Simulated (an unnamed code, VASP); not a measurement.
**One calculation of Si7Ge, two programs**

The input INCAR:

```
SYSTEM = Si7Ge
PREC = Accurate
ENCUT = 520
EDIFF = 1E-6
ISMEAR = 0
SIGMA = 0.03
LREAL = .FALSE.
LASPH = .TRUE.
NELM = 80
ALGO = Normal
ISIF = 2
LWAVE = .FALSE.
LCHARG = .FALSE.
GGA = PS
NBANDS = 31
```

Contents of KPOINTS:

```
Automatic mesh
0
G
  6 6 6
  0 0 0
```

File POSCAR:

```
Si7Ge
1.0
    5.4653950700      0.0000000000      0.0000000000
    0.0000000000      5.4653950700      0.0000000000
    0.0000000000      0.0000000000      5.4653950700
Si Ge
7 1
Direct
    0.2526152100      0.2526152100      0.2526152100
    0.0000000000      0.5000000000      0.5000000000
    0.5000000000      0.5000000000      0.0000000000
    0.5000000000      0.0000000000      0.5000000000
    0.7473847900      0.2526152100      0.7473847900
    0.7473847900      0.7473847900      0.2526152100
    0.2526152100      0.7473847900      0.7473847900
   -0.0158456140     -0.0158456140     -0.0158456140
```

Input for the unnamed code:

```yaml
crystal:
  lattice:
    - [5.46539507, 0.0, 0.0]
    - [0.0, 5.46539507, 0.0]
    - [0.0, 0.0, 5.46539507]
  atoms:
    - { symbol: Si, position: [0.25261521, 0.25261521, 0.25261521] }
    - { symbol: Si, position: [0.0, 0.5, 0.5] }
    - { symbol: Si, position: [0.5, 0.5, 0.0] }
    - { symbol: Si, position: [0.5, 0.0, 0.5] }
    - { symbol: Si, position: [0.74738479, 0.25261521, 0.74738479] }
    - { symbol: Si, position: [0.74738479, 0.74738479, 0.25261521] }
    - { symbol: Si, position: [0.25261521, 0.74738479, 0.74738479] }
    - { symbol: Ge, position: [-0.015845614, -0.015845614, -0.015845614] }
basis:
  ecutwfc: 420
kpoints:
  mp_grid: { grid: [6, 6, 6] }
hamiltonian:
  xc: pbesol
scf:
  occupations: { method: gaussian, width: 0.03 }
output:
  forces: true
  stress: true
  eigenvalues: true
```

Alike in both runs: task single point; functional PBEsol; k mesh 6 × 6 × 6; occupations gaussian, width 0.03 eV; no spin polarisation.

|  | VASP | unnamed code |
| --- | --- | --- |
| version | VASP 6.6.1 | unnamed code |
| potentials or method | VASP PAW PBE potentials, release 64 (Si, Ge_d) | scalar-relativistic, plane waves, PAW |
| plane-wave cutoff (eV) | 520 | 420 |
| valence electrons in the cell | 42 | 42 |

|  | VASP | unnamed code | unnamed code less VASP |
| --- | --- | --- | --- |
| gap on the k mesh at the Fermi level (eV) | 0.15 | 0.15 | +0.004 |
| least direct gap on the mesh (eV) | 0.15 | 0.15 | +0.004 |
| pressure (GPa) | -0.1 | -0.1 | -0.06 |
| traceless stress, the component that is largest in VASP (GPa) | -0.69 | -0.70 | -0.004 |
| rms of the force components (eV/Å) | 0.385 | 0.386 | +0.0007 |

VASP's potentials were made for PBE, not for PBEsol. Atom by atom the forces differ by 0.004 eV/Å (rms over components).

Time and hardware:

- unnamed code: 9.3 s of wall time on 2 threads of an Arm Neoverse V1, started by `dft run input.yaml --threads 2 --pin off --max-ram 5120MiB --backend cpu --events-out ev --progress --plain --runs-dir out`.

Each run was timed once on a shared host, so it is rough. A time includes anything else that the run computed. The unnamed code was a development build.
